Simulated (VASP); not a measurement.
Input of a VASP 6.6.1 run:

INCAR

```
PREC = Accurate
ENCUT = 600
EDIFF = 1E-6
ISMEAR = 0
SIGMA = 0.1
LREAL = F
LASPH = T
NELM = 100
ALGO = Normal
ISIF = 3
LWAVE = F
LCHARG = F
GGA = PE
IBRION = 2
NSW = 100
EDIFFG = -0.01
```

Contents of KPOINTS:

```
regular mesh
0
Gamma
  20 20 16
```

Contents of POSCAR:

```
NiO
1.0
    2.8002854162      0.0000000000      0.0000000000
    0.0000000000      2.8002854162      0.0000000000
    0.0000000000      0.0000000000      3.3604621385
Ni O
1 1
Direct
    0.0000000000      0.0000000000      0.5000000000
    0.0000000000      0.0000000000      0.0000000000
```

Potentials or basis: VASP PAW PBE potentials, release 64 (Ni, O).

The run is started by

```sh
$ cat potpaw_PBE.64/Ni/POTCAR potpaw_PBE.64/O/POTCAR > POTCAR
$ mpirun -np 1 vasp_std > vasp.out
```

Q: Predict the relaxed cell.

A: a = 2.831 Å, b = 2.831 Å, c = 3.358 Å, α = 90.00°, β = 90.00°, γ = 90.00°.

Q: What does it give for the relaxed volume?

A: 13.46 Å³/atom.

Q: Estimate the band gap on the k mesh.

A: Zero (bands 8 and 9 overlap by 2.06 eV).

Q: Estimate the space group after relaxing (to 0.1 Å).

A: P4/mmm (No. 123).

Final structure:
```xyz
2
Lattice="2.8313 0.0000 0.0000 0.0000 2.8313 0.0000 0.0000 0.0000 3.3578" Properties=species:S:1:pos:R:3 pbc="T T T"
Ni    0.0000    2.8313    1.6789
O     0.0000    0.0000    0.0000
```

Caveat: the run has no spin polarisation; semilocal functionals often make such compounds metallic where correlation or magnetic order opens a gap, which also shifts bond lengths. With open d or f shells a metallic result of PBE can be an artefact of self-interaction; +U or a hybrid may open a gap.

The PBE cell relaxation behind this (2 atoms in its input) needed 5.2 min of wall time on one MPI rank of AMD EPYC 9R45 (Zen 5). The host was shared with other jobs, which can slow a run.
